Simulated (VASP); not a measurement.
# Ta16SiF2 in VASP: single point with PBE

Aim: the single point of Ta16SiF2 with PBE.

Program: VASP 6.6.1. These are calculated values, not measurements. Logs are shortened: lines on timing, memory, paths and dates and some standing lists are left out, and cuts for length are marked.

## Step 1: The cell of the first run

The cell holds a slab with vacuum, 19 atoms: a = 6.620 Å, b = 5.733 Å, c = 19.022 Å, α = 90.00°, β = 90.00°, γ = 54.74°.

## Step 2: Single point, PBE

File INCAR:

```
SYSTEM = Ta16SiF2
PREC     = Accurate       ! precision mode
ENCUT    = 520            ! plane-wave cutoff, eV
EDIFF    = 1E-6           ! SCF threshold, eV
ISMEAR   = -1             ! smearing method
SIGMA    = 0.1            ! smearing width, eV
LREAL    = .FALSE.        ! projectors in reciprocal space
LASPH    = .TRUE.         ! aspherical terms in the spheres
NELM     = 120            ! most SCF steps
ALGO     = Normal         ! electronic algorithm
ISIF     = 2              ! what is computed and relaxed
LWAVE    = .FALSE.        ! write WAVECAR
LCHARG   = .FALSE.        ! write CHGCAR
GGA      = PE             ! functional
NBANDS   = 112            ! bands
GGA_COMPAT= .FALSE.      
NELMDL   = -8
```

File KPOINTS:

```
Automatic mesh
0
G
  3 4 1
  0 0 0
```

File POSCAR:

```
Ta16SiF2
1.0
    6.6200000000      0.0000000000      0.0000000000
    3.3100000000      4.6810470000      0.0000000000
    0.0000000000      0.0000000000     19.0215700000
Ta Si F
16 1 2
Direct
   -0.2500000534      0.5000001068      0.0525718960
    0.2499999466      0.5000001068      0.0525718960
   -0.2500000000      1.0000000000      0.0525718960
    0.2500000000      1.0000000000      0.0525718960
   -0.0009366377     -0.0016400177      0.1706095764
    0.5002606826     -0.0013261990      0.1705820813
   -0.0000072672      0.4977713319      0.1702204392
    0.4995805502      0.4986234917      0.1713168261
   -0.2512210274      0.4947290638      0.2957571326
    0.2515452309      0.4942291757      0.2956446813
   -0.2512488547      0.9982871353      0.2944428352
    0.2493325444      0.9956941257      0.2903239848
    0.0180677529     -0.0068753849      0.4109599786
    0.4802394345     -0.0062601380      0.4105303611
   -0.0129072394      0.5183477115      0.4151422832
    0.5020035587      0.4878946954      0.4267942657
   -0.2586018427      1.0005169784      0.5123621762
   -0.2007098051      0.8731933262      0.5910972123
   -0.4361446303      1.3672533089      0.5393131587
```

Potentials or basis: VASP PAW PBE potentials, release 64 (Ta_pv, Si, F).

Started as:

```console
$ cat potpaw_PBE.64/Ta_pv/POTCAR potpaw_PBE.64/Si/POTCAR potpaw_PBE.64/F/POTCAR > POTCAR
$ mpirun -np 1 vasp_std > vasp.out
```

OUTCAR:

```text
SYSTEM = Ta16SiF2
   PREC = Accurate
   ENCUT = 520
   EDIFF = 1E-6
   ISMEAR = -1
   LREAL = .FALSE.
   LASPH = .TRUE.
   NELM = 120
   ISIF = 2
   GGA = PE
   NELMDL = -8

 ion  position               nearest neighbor table
   1  0.750  0.500  0.053-   7 2.78   8 2.80   3 2.87   4 2.87   4 2.87   3 2.87   6 3.24   5 3.25
                             2 3.31   2 3.31
   2  0.250  0.500  0.053-   7 2.79   8 2.80   3 2.87   4 2.87   3 2.87   4 2.87   5 3.24   6 3.25
                             1 3.31   1 3.31
   3  0.750  0.000  0.053-   5 2.78   6 2.79   1 2.87   2 2.87   1 2.87   2 2.87   7 3.25   8 3.25
                             4 3.31   4 3.31
   4  0.250  0.000  0.053-   6 2.79   5 2.80   1 2.87   2 2.87   2 2.87   1 2.87   7 3.23   8 3.26
                             3 3.31   3 3.31
   5  0.999  0.998  0.171-   3 2.78   4 2.80  12 2.81   8 2.87   7 2.87   7 2.87   8 2.87  11 2.88
                             2 3.24   1 3.25   6 3.30   6 3.32   9 3.33  10 3.35
   6  0.500  0.999  0.171-   4 2.79   3 2.79  12 2.82   8 2.86   7 2.87   7 2.87   8 2.87  11 2.87
                             1 3.24   2 3.25   5 3.30   5 3.32  10 3.32   9 3.35
   7  1.000  0.498  0.170-   1 2.78   2 2.79   6 2.87   5 2.87   5 2.87   6 2.87  10 2.90   9 2.92
                             4 3.23   3 3.25  12 3.28   8 3.31   8 3.31  11 3.33
   8  0.500  0.499  0.171-   2 2.80   1 2.80   6 2.86   5 2.87   5 2.87   6 2.87   9 2.88  10 2.89
                            12 3.25   3 3.25   4 3.26   7 3.31   7 3.31  11 3.31
   9  0.749  0.495  0.296-  15 2.81  11 2.85  12 2.87  12 2.87   8 2.88  11 2.89   7 2.92  16 2.99
                            14 3.20  13 3.21  10 3.29   5 3.33  10 3.33   6 3.35
  10  0.252  0.494  0.296-  15 2.82  11 2.85  12 2.87  12 2.87  11 2.89   8 2.89   7 2.90  16 2.98
                            13 3.21  14 3.21   9 3.29   6 3.32   9 3.33   5 3.35
  11  0.749  0.998  0.294-  13 2.83  14 2.84   9 2.85  10 2.85   6 2.87   5 2.88  10 2.89   9 2.89
                            15 3.21  12 3.31   8 3.31  12 3.32   7 3.33  16 3.40
  12  0.249  0.996  0.290-  14 2.75  13 2.76   5 2.81   6 2.82   9 2.87  10 2.87  10 2.87   9 2.87
                             8 3.25   7 3.28  11 3.31  11 3.32  15 3.41  16 3.52
  13  0.018  0.993  0.411-  17 2.64  12 2.76  16 2.83  11 2.83  15 2.85  15 2.90  16 2.94  14 3.06
                            10 3.21   9 3.21  14 3.56
  14  0.480  0.994  0.411-  17 2.61  12 2.75  16 2.84  11 2.84  15 2.85  15 2.89  16 2.93  13 3.06
                             9 3.20  10 3.21  13 3.56
  15  0.987  0.518  0.415-   9 2.81  10 2.82  13 2.85  14 2.85  14 2.89  13 2.90  17 2.92  11 3.21
                            16 3.32  16 3.32  12 3.41
  16  0.502  0.488  0.427-  19 2.21  17 2.80  13 2.83  14 2.84  14 2.93  13 2.94  10 2.98   9 2.99
                            15 3.32  15 3.32  11 3.40  12 3.52
  17  0.741  0.001  0.512-  18 1.61  19 1.79  14 2.61  13 2.64  16 2.80  15 2.92
  18  0.799  0.873  0.591-  17 1.61
  19  0.564  0.367  0.539-  17 1.79  16 2.21

  LATTYP: Found a base centered orthorhombic cell.
 ALAT       =     6.6200000000
 B/A-ratio  =     1.4142135952
 C/A-ratio  =     2.8733489426

  Lattice vectors:

 A1 = (   3.3100000000,  -4.6810470000,   0.0000000000)
 A2 = (   3.3100000000,   4.6810470000,   0.0000000000)
 A3 = (   0.0000000000,   0.0000000000,  19.0215700000)

[... 163 lines left out ...]
   IMIX   =      4    mixing-type and parameters
     AMIX     =   0.40;   BMIX     =  1.00
     AMIX_MAG =   1.60;   BMIX_MAG =  1.00
  volume/ion in A,a.u.               =      31.02       209.36
  Fermi-wavevector in a.u.,A,eV,Ry     =   1.130298  2.135953 17.382444  1.277574
  Thomas-Fermi vector in A             =   2.266994
   LORBIT       =      0    0 simple, 1 ext, 2 COOP (PROOUT), +10 PAW based schemes
   GGA     = PE    functional components
   LHFCALC =     F    Hartree Fock is set to
   AEXX    =    0.0000 exact exchange contribution
   IVDW    =     0    specifies the selected vdW correction
   LEPSILON=     F    determine dielectric tensor
   LRPA    =     F    only Hartree local field effects (RPA)
 non-spin polarized calculation
  energy-cutoff  :      520.00
  volume of cell :      589.45
 maximum number of plane-waves:     15903
 NGX is ok and might be reduce to    50
   NGX = 25   NGY = 21   NGZ = 71

 number of electron     193.9999994 magnetization

 Free energy of the ion-electron system (eV)
  ---------------------------------------------------
  ext. energy  EPLUGINS =         0.00000000
  ---------------------------------------------------
  free energy    TOTEN  =      -197.60451667 eV

  energy without entropy =     -196.88526287  energy(sigma->0) =     -197.24488977

 E-fermi :   0.8275     XC(G=0):  -7.7796

 val. band max:        0.8236898409   @ k =   0.0000   0.0000   0.0000
 cond. band min:       0.8281650564   @ k =   0.3333   0.0000   0.0000
 fundamental gap:      0.0044752155
 Fermi energy:         0.8274924612

 k-point     1 :       0.0000    0.0000    0.0000
  band No.  band energies     occupation
      1     -33.8123      2.00000
      2     -33.6739      2.00000
      3     -33.6718      2.00000
      4     -33.6425      2.00000
      5     -33.6370      2.00000
      6     -33.6299      2.00000
[... 773 lines left out ...]
    108       2.3727      0.00000
    109       2.4700      0.00000
 [bands above 109 left out]

------------------------ aborting loop because EDIFF is reached ----------------------------------------

  FORCE on cell =-STRESS in cart. coord.  units (eV):
  Direction    XX          YY          ZZ          XY          YZ          ZX
  --------------------------------------------------------------------------------------
  -------------------------------------------------------------------------------------
  Total       -4.9465769     -6.9337763      0.4259435      0.1862009      0.3240628      0.6174222
  in kB      -13.4452227    -18.8466019      1.1577511      0.5061100      0.8808307      1.6782068
  external PRESSURE =     -10.3780245 kB  Pullay stress =       0.0000000 kB

 VOLUME and BASIS-vectors are now :
 -----------------------------------------------------------------------------
  energy-cutoff  :      520.00
  volume of cell :      589.45
      direct lattice vectors                 reciprocal lattice vectors
     6.620000000  0.000000000  0.000000000     0.151057402 -0.106813711  0.000000000
     3.310000000  4.681047000  0.000000000     0.000000000  0.213627421  0.000000000
     0.000000000  0.000000000 19.021570000     0.000000000  0.000000000  0.052571896

 POSITION                                       TOTAL-FORCE (eV/Angst)
 -----------------------------------------------------------------------------------
      6.62000      2.34052      1.00000        -0.018520     -0.003260     -0.022101
      3.31000      2.34052      1.00000        -0.018638     -0.022491     -0.003205
      4.96500      0.00000      1.00000        -0.010233     -0.011699     -0.036017
      1.65500      0.00000      1.00000        -0.022446     -0.012474      0.024463
      9.91837      4.67337      3.24526        -0.000120     -0.000081     -0.005581
      6.61734      4.67484      3.24474         0.000938     -0.000026     -0.005049
[... 11 lines left out ...]
      8.18157      4.08746     11.24360         0.024777     -0.059603      0.191607
      4.94833      1.71913     10.25858         0.006746      0.070468      0.047854
 -----------------------------------------------------------------------------------
    total drift:                               -0.000734      0.000465      0.002998

  FREE ENERGIE OF THE ION-ELECTRON SYSTEM (eV)
  ---------------------------------------------------
  free  energy   TOTEN  =      -197.6045166694 eV

  energy  without entropy=     -196.8852628729  energy(sigma->0) =     -197.24488977
```

stdout:

```text
POSCAR found type information on POSCAR TaSiF
 POSCAR found :  3 types and      19 ions
 scaLAPACK will be used
 -----------------------------------------------------------------------------
|                                                                             |
|                                                                             |
|     You have a (more or less) 'large supercell' and for larger cells it     |
|     might be more efficient to use real-space projection operators.         |
|     Therefore, try LREAL= Auto in the INCAR file.                           |
|     Mind: For very accurate calculation, you might also keep the            |
|     reciprocal projection scheme (i.e. LREAL=.FALSE.).                      |
|                                                                             |
 -----------------------------------------------------------------------------

 LDA part: xc-table for (Slater+PW92), standard interpolation
 POSCAR, INCAR and KPOINTS ok, starting setup
 FFT: planning ... GRIDC
 FFT: planning ... GRID_SOFT
 FFT: planning ... GRID
 WAVECAR not read
 entering main loop
```

Wall time 55 min (1 thread of Intel Xeon 8259CL, shared host); peak memory 0.88 GiB.

What came out:

| Item | Value |
| --- | --- |
| Free energy | -197.6045 eV |
| Largest force | 0.202 eV/Å |
| Band gap on the k mesh | zero (bands 97 and 98 overlap by 0.67 eV) |

Forces in eV/Å, atoms in the order of the input:
```
Ta  -0.019 -0.003 -0.022
Ta  -0.019 -0.022 -0.003
Ta  -0.010 -0.012 -0.036
Ta  -0.022 -0.012  0.024
Ta   0.000  0.000 -0.006
Ta   0.001  0.000 -0.005
Ta   0.001  0.001 -0.003
Ta   0.001  0.001 -0.004
Ta   0.000  0.001  0.006
Ta   0.002  0.001  0.006
Ta   0.000  0.002  0.004
Ta   0.000 -0.001  0.002
Ta   0.002  0.004  0.006
Ta   0.005  0.002  0.014
Ta  -0.002 -0.006  0.004
Ta   0.002  0.023 -0.040
Si   0.027  0.011 -0.188
F    0.025 -0.060  0.192
F    0.007  0.070  0.048
```

Levels at points of the mesh, in eV from the Fermi level:
```tsv
k point	band 94	band 95	band 96	band 97	band 98	band 99	band 100	band 101
(0.00, 0.00, 0.00)	0.00	0.31	0.44	0.51	0.66	0.71	1.00	1.02
(0.00, 0.50, 0.00)	-0.21	-0.14	0.03	0.11	0.13	0.26	0.34	0.38
```

Caveat: there is no dipole correction, which matters where the two faces differ; spin-orbit coupling is left out, which moves the levels of the heavy elements.
